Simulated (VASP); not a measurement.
A run of VASP 6.6.1 is set up as follows.

File INCAR:

```
SYSTEM = Si3IrRu
ALGO = Normal
EDIFF = 1E-6
ENCUT = 500
GGA = PE
GGA_COMPAT = .False.
ISIF = 2
ISMEAR = 0
LASPH = .True.
LCHARG = .False.
LREAL = .False.
LWAVE = .False.
NBANDS = 26
NELM = 120
PREC = Accurate
SIGMA = 0.2
```

The input KPOINTS:

```
k-points
0
Gamma
  4 4 4
  0 0 0
```

File POSCAR:

```
Si3IrRu
1.0
    4.1099611677      0.0000000000      0.0000000000
    0.0000000000      4.1099611677      0.0000000000
    0.0000000000      0.0000000000      5.1336125498
Si Ru Ir
3 1 1
Direct
    0.0000000000      0.5000000000      0.1293786548
    0.5000000000      0.0000000000      0.1293786548
    0.5000000000      0.5000000000      0.8246829806
    0.0000000000      0.0000000000      0.3708371586
    0.5000000000      0.5000000000      0.3782057212
```

Potentials or basis: VASP PAW PBE potentials, release 64 (Si, Ru_pv, Ir).

The run is started by

```sh
$ cat potpaw_PBE.64/Si/POTCAR potpaw_PBE.64/Ru_pv/POTCAR potpaw_PBE.64/Ir/POTCAR > POTCAR
$ mpirun -np 1 vasp_std > vasp.out
```

**Question.** Estimate the pressure.

**Answer.** 0.3 GPa.

**Question.** Estimate the band gap on the k mesh.

**Answer.** Zero (an odd number of electrons rules out a gap without spin polarisation).

Stress tensor (GPa, compression positive):
```
0.26 0.00 0.00
0.00 0.26 0.00
0.00 0.00 0.40
```

Caveat: the k points lie up to 0.38 Å⁻¹ apart, too coarse for converged energies and pressures of a metal; spin-orbit coupling is left out, which moves the levels of the heavy elements; an odd number of electrons without spin polarisation forces a metal; a magnetic or distorted state may lie lower.

Run time: the PBE single point behind this (5 atoms in its input) took 54 s (wall time) on one MPI rank of Intel Xeon 8481C. The host was shared, so the time is rough.
